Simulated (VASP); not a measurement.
# TaN (Pm-3m) in VASP: further runs, part 2 of 2

VASP 6.6.1. Earlier steps stand in the parts before.

## Step 3: Single point, LDA+U, collinear spin, zero start

File INCAR:

```
PREC = Accurate ; ENCUT = 600
EDIFF = 1E-6 ; ISMEAR = 0
SIGMA = 0.05 ; LREAL = F
LASPH = T ; NELM = 200
ALGO = Normal ; ISIF = 2
LWAVE = F ; LCHARG = F
ISPIN = 2 ; MAGMOM = 0 0
LORBIT = 11 ; NUPDOWN = 0.0
LMAXMIX = 4 ; LDAU = T
LDAUTYPE = 2 ; LDAUL = 2 -1
LDAUU = 3 0 ; LDAUJ = 0 0
LDAUPRINT = 1 ; NBANDS = 19
GGA_COMPAT = F
```

File KPOINTS:

```
Automatic mesh
0
Gamma
  7 7 7
```

File POSCAR:

```
TaN
1.0
    2.7323076900      0.0000000000      0.0000000000
    0.0000000000      2.7323076900      0.0000000000
    0.0000000000      0.0000000000      2.7323076900
Ta N
1 1
Direct
    0.0000000000      0.0000000000      0.0000000000
    0.5000000000      0.5000000000      0.5000000000
```

Potentials or basis: VASP PAW LDA potentials, release 64 (Ta_pv, N).

Command:

```
$ cat potpaw_LDA.64/Ta_pv/POTCAR potpaw_LDA.64/N/POTCAR > POTCAR
$ mpirun -np 1 vasp_std > vasp.out
```

OUTCAR:

```text
PREC = Accurate
   ENCUT = 600
   EDIFF = 1E-6
   ISMEAR = 0
   LREAL = F
   LASPH = T
   NELM = 200
   ISIF = 2
   ISPIN = 2
   LORBIT = 11
   NUPDOWN = 0.0

 ion  position               nearest neighbor table
   1  0.000  0.000  0.000-   2 2.37   2 2.37   2 2.37   2 2.37   2 2.37   2 2.37   2 2.37   2 2.37

   2  0.500  0.500  0.500-   1 2.37   1 2.37   1 2.37   1 2.37   1 2.37   1 2.37   1 2.37   1 2.37

  LATTYP: Found a simple cubic cell.
 ALAT       =     2.7323076900

  Lattice vectors:

 A1 = (   2.7323076900,   0.0000000000,   0.0000000000)
 A2 = (   0.0000000000,   2.7323076900,   0.0000000000)
 A3 = (   0.0000000000,   0.0000000000,   2.7323076900)

Analysis of symmetry for initial positions (statically):
=====================================================================
 Subroutine PRICEL returns:
 Original cell was already a primitive cell.

 Routine SETGRP: Setting up the symmetry group for a
 simple cubic supercell.

 Subroutine GETGRP returns: Found 48 space group operations
 (whereof 48 operations were pure point group operations)
 out of a pool of 48 trial point group operations.

The static configuration has the point symmetry O_h .

Analysis of symmetry for dynamics (positions and initial velocities):
=====================================================================
 Subroutine PRICEL returns:
 Original cell was already a primitive cell.

 Routine SETGRP: Setting up the symmetry group for a
 simple cubic supercell.

 Subroutine GETGRP returns: Found 48 space group operations
 (whereof 48 operations were pure point group operations)
 out of a pool of 48 trial point group operations.

The dynamic configuration has the point symmetry O_h .

Analysis of structural, dynamic, and magnetic symmetry:
=====================================================================
 Subroutine PRICEL returns:
 Original cell was already a primitive cell.

 Routine SETGRP: Setting up the symmetry group for a
 simple cubic supercell.

 Subroutine GETGRP returns: Found 48 space group operations
 (whereof 48 operations were pure point group operations)
 out of a pool of 48 trial point group operations.

The overall configuration has the point symmetry O_h .

 Subroutine INISYM returns: Found 48 space group operations
 (whereof 48 operations are pure point group operations),
 and found     1 'primitive' translations

----------------------------------------------------------------------------------------

                                     Primitive cell

  volume of cell :      20.3981

  direct lattice vectors                    reciprocal lattice vectors
[... 119 lines left out ...]
  energy-cutoff  :      600.00
  volume of cell :       20.40
 maximum number of plane-waves:       696
 NGX is ok and might be reduce to    24

 number of electron      15.9999999 magnetization      -0.0000000

atom =   1  type =  1  l = 2

 onsite density matrix

spin component  1

  0.1561  0.0000  0.0000 -0.0000  0.0000
  0.0000  0.1561 -0.0000 -0.0000  0.0000
  0.0000 -0.0000  0.3981 -0.0000  0.0000
 -0.0000 -0.0000 -0.0000  0.1561  0.0000
  0.0000  0.0000  0.0000  0.0000  0.3981

spin component  2

  0.1561  0.0000  0.0000 -0.0000  0.0000
  0.0000  0.1561 -0.0000 -0.0000  0.0000
  0.0000 -0.0000  0.3981 -0.0000  0.0000
 -0.0000 -0.0000 -0.0000  0.1561  0.0000
  0.0000  0.0000  0.0000  0.0000  0.3981

 occupancies and eigenvectors

  o =  0.1561  v =  0.0000 -0.0937  0.0000  0.9956  0.0000  0.0000  0.0000  0.0000  0.0000  0.0000      0.0000  0.0000  0.0000  0.0000  0.0000  0.0000  0.0000  0.0000  0.0000  0.0000
  o =  0.1561  v =  1.0000  0.0000  0.0000  0.0000  0.0000  0.0000  0.0000  0.0000  0.0000  0.0000      0.0000  0.0000  0.0000  0.0000  0.0000  0.0000  0.0000  0.0000  0.0000  0.0000
  o =  0.1561  v =  0.0000  0.9956  0.0000  0.0937  0.0000  0.0000  0.0000  0.0000  0.0000  0.0000      0.0000  0.0000  0.0000  0.0000  0.0000  0.0000  0.0000  0.0000  0.0000  0.0000
  o =  0.1561  v =  0.0000  0.0000  0.0000  0.0000  0.0000  0.0000 -0.2168 -0.0000  0.9762  0.0000      0.0000  0.0000  0.0000  0.0000  0.0000  0.0000  0.0000  0.0000  0.0000  0.0000
  o =  0.1561  v =  0.0000  0.0000  0.0000  0.0000  0.0000  0.0000  0.9762  0.0000  0.2168 -0.0000      0.0000  0.0000  0.0000  0.0000  0.0000  0.0000  0.0000  0.0000  0.0000  0.0000
  o =  0.1561  v =  0.0000  0.0000  0.0000  0.0000  0.0000  1.0000  0.0000  0.0000  0.0000  0.0000      0.0000  0.0000  0.0000  0.0000  0.0000  0.0000  0.0000  0.0000  0.0000  0.0000
  o =  0.3981  v =  0.0000 -0.0000  0.9996 -0.0000 -0.0268  0.0000  0.0000  0.0000  0.0000  0.0000      0.0000  0.0000  0.0000  0.0000  0.0000  0.0000  0.0000  0.0000  0.0000  0.0000
  o =  0.3981  v =  0.0000 -0.0000  0.0268 -0.0000  0.9996  0.0000  0.0000  0.0000  0.0000  0.0000      0.0000  0.0000  0.0000  0.0000  0.0000  0.0000  0.0000  0.0000  0.0000  0.0000
  o =  0.3981  v =  0.0000  0.0000  0.0000  0.0000  0.0000  0.0000  0.0000 -1.0000  0.0000 -0.0023      0.0000  0.0000  0.0000  0.0000  0.0000  0.0000  0.0000  0.0000  0.0000  0.0000
  o =  0.3981  v =  0.0000  0.0000  0.0000  0.0000  0.0000  0.0000 -0.0000 -0.0023  0.0000  1.0000      0.0000  0.0000  0.0000  0.0000  0.0000  0.0000  0.0000  0.0000  0.0000  0.0000

 number of electron      15.9999999 magnetization       0.0000000

 Free energy of the ion-electron system (eV)
  ---------------------------------------------------
  ext. energy  EPLUGINS =         0.00000000
  ---------------------------------------------------
  free energy    TOTEN  =       -20.37547332 eV

  energy without entropy =      -20.37033462  energy(sigma->0) =      -20.37290397

 E-fermi :   9.9898     XC(G=0): -13.9660

 val. band max:        9.9826009651   @ k =   0.4286   0.2857   0.2857
 cond. band min:       9.9924926595   @ k =   0.2857   0.1429   0.1429
 fundamental gap:      0.0098916944
 Fermi energy:         9.9898008556

 spin component 1

 k-point     1 :       0.0000    0.0000    0.0000
  band No.  band energies     occupation
      1     -25.8329      1.00000
      2     -25.8329      1.00000
      3     -25.8329      1.00000
      4      -8.6839      1.00000
      5       4.6187      1.00000
      6       4.6187      1.00000
[... 416 lines left out ...]
      5       0.8902      1.00000
      6       0.8902      1.00000
[... 11 lines left out ...]
     18      34.3348      0.00000
     19      34.3348      0.00000
 Fermi energy:         9.9898035348

 spin component 2

 k-point     1 :       0.0000    0.0000    0.0000
  band No.  band energies     occupation
      1     -25.8329      1.00000
      2     -25.8329      1.00000
      3     -25.8329      1.00000
      4      -8.6840      1.00000
      5       4.6187      1.00000
      6       4.6187      1.00000
[... 417 lines left out ...]
      6       0.8902      1.00000
[... 11 lines left out ...]
     18      34.3347      0.00000
     19      34.3347      0.00000

------------------------ aborting loop because EDIFF is reached ----------------------------------------

  FORCE on cell =-STRESS in cart. coord.  units (eV):
  Direction    XX          YY          ZZ          XY          YZ          ZX
  --------------------------------------------------------------------------------------
  -------------------------------------------------------------------------------------
  Total        0.0999871      0.0999871      0.0999871     -0.0000000     -0.0000000      0.0000000
  in kB        7.8535457      7.8535457      7.8535457     -0.0000000     -0.0000000      0.0000000
  external PRESSURE =       7.8535457 kB  Pullay stress =       0.0000000 kB

 VOLUME and BASIS-vectors are now :
 -----------------------------------------------------------------------------
  energy-cutoff  :      600.00
  volume of cell :       20.40
      direct lattice vectors                 reciprocal lattice vectors
     2.732307690  0.000000000  0.000000000     0.365990991  0.000000000  0.000000000
     0.000000000  2.732307690  0.000000000     0.000000000  0.365990991  0.000000000
     0.000000000  0.000000000  2.732307690     0.000000000  0.000000000  0.365990991

 POSITION                                       TOTAL-FORCE (eV/Angst)
 -----------------------------------------------------------------------------------
      0.00000      0.00000      0.00000         0.000000      0.000000      0.000000
      1.36615      1.36615      1.36615         0.000000      0.000000      0.000000
 -----------------------------------------------------------------------------------
    total drift:                                0.000000      0.000000     -0.000000

  FREE ENERGIE OF THE ION-ELECTRON SYSTEM (eV)
  ---------------------------------------------------
  free  energy   TOTEN  =       -20.3754733218 eV

  energy  without entropy=      -20.3703346230  energy(sigma->0) =      -20.37290397

 total charge

# of ion       s       p       d       tot
------------------------------------------
    1        0.308   6.211   2.479   8.997
    2        1.210   2.452   0.000   3.662
--------------------------------------------------
tot          1.518   8.663   2.479  12.660

 magnetization (x)

# of ion       s       p       d       tot
------------------------------------------
    1        0.000   0.000   0.000   0.000
    2        0.000   0.000   0.000   0.000
--------------------------------------------------
tot          0.000   0.000   0.000   0.000
```

Wall time 11 s (1 thread of Intel Xeon 8481C, shared host); peak memory 0.14 GiB.

Results:

| Quantity | Value |
| --- | --- |
| Free energy | -20.3755 eV |
| Pressure | 0.8 GPa |
| Net moment | 0.00 μB per cell |
| Valence electrons inside the program's atomic spheres | Ta 9.00; N 3.66 |

Eigenvalues of the final occupation matrices:
```tsv
site	spin	trace	eigenvalues
site 1 d	1	1.26	0.16 0.16 0.16 0.40 0.40
site 1 d	2	1.26	0.16 0.16 0.16 0.40 0.40
```

Caveat: spin-orbit coupling is left out, which moves the levels of the heavy elements; the total moment is fixed, so each spin has its own Fermi level.
